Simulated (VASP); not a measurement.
Runs of VASP 6.6.1 on O. The structure is that of space group R-3m (No. 166), or close to it. The cells are those of the table. 

```tsv
task	level	potentials or basis	cell	k mesh	cutoff (eV)	smearing	grid for exact exchange (PRECFOCK)	share of exact exchange	screening parameter	gap on the mesh (eV)	pressure (GPa)	largest force (eV/Å)
single point	PBE-based screened hybrid with 25 % exact exchange	VASP PAW PBE potentials, release 64 (O)	a = 4.203 Å, angles 47.0°, 2 atoms	5 × 5 × 5	520	fermi-dirac 0.05 eV	Normal	0.25	0.1 1/Å	none	-5.7	1.07
single point	r2SCAN	VASP PAW PBE potentials, release 64 (O_h)	a = 4.203 Å, angles 47.0°, 2 atoms	9 × 9 × 9	1480	gaussian 0.05 eV	-	-	-	none	-5.8	1.09
relaxation of the atoms	SVWN5	VASP PAW PBE potentials, release 64 (O)	atoms relaxed from a = 4.152, b = 4.166, c = 4.224 Å, angles 47.7, 47.1, 47.6°, 2 atoms	7 × 7 × 7	520	gaussian 0.15 eV	-	-	-	none	-4.4	0.02
single point	PBE-based screened hybrid with 25 % exact exchange	VASP PAW PBE potentials, release 64 (O)	a = 4.203 Å, angles 47.0°, 2 atoms	5 × 5 × 5	520	fermi-dirac 0.05 eV	Normal	0.25	0.15 1/Å	none	-5.6	1.05
single point	PBE-based screened hybrid with 25 % exact exchange	VASP PAW PBE potentials, release 64 (O)	a = 4.203 Å, angles 47.0°, 2 atoms	5 × 5 × 5	520	fermi-dirac 0.05 eV	Normal	0.25	0.2 1/Å	none	(a)	1.03
```

Alike in all rows: no spin polarisation.

Q: Fill in the values left out.

A: (a) -5.4.

Caveats: some runs use coarse meshes; spin is off for a triplet molecule; the PAW data sets were made with another functional, which shifts forces and pressure a little; the standard files for N, O and F lose accuracy on very short bonds (at least some runs); this functional lacks dispersion, which holds the molecules together, so the pressure and a relaxed volume are unreliable (at least some runs); the cell stands under tension (at least some runs).

A gap of «none» marks levels without a gap at the run's occupations.

Timing: 5 timed runs behind this (inputs of 2 atoms) needed 3 to 22 min of wall time each (median 8.9 min), on one MPI rank of various Intel Xeon processors. For example: SVWN5 relaxation, 3 min; r2SCAN single point, 9.6 min. Launch command: `mpirun -np 1 vasp_std > vasp.out`. The times give a sense of scale, and aren't a controlled comparison. The hosts were shared, so the times are rough.
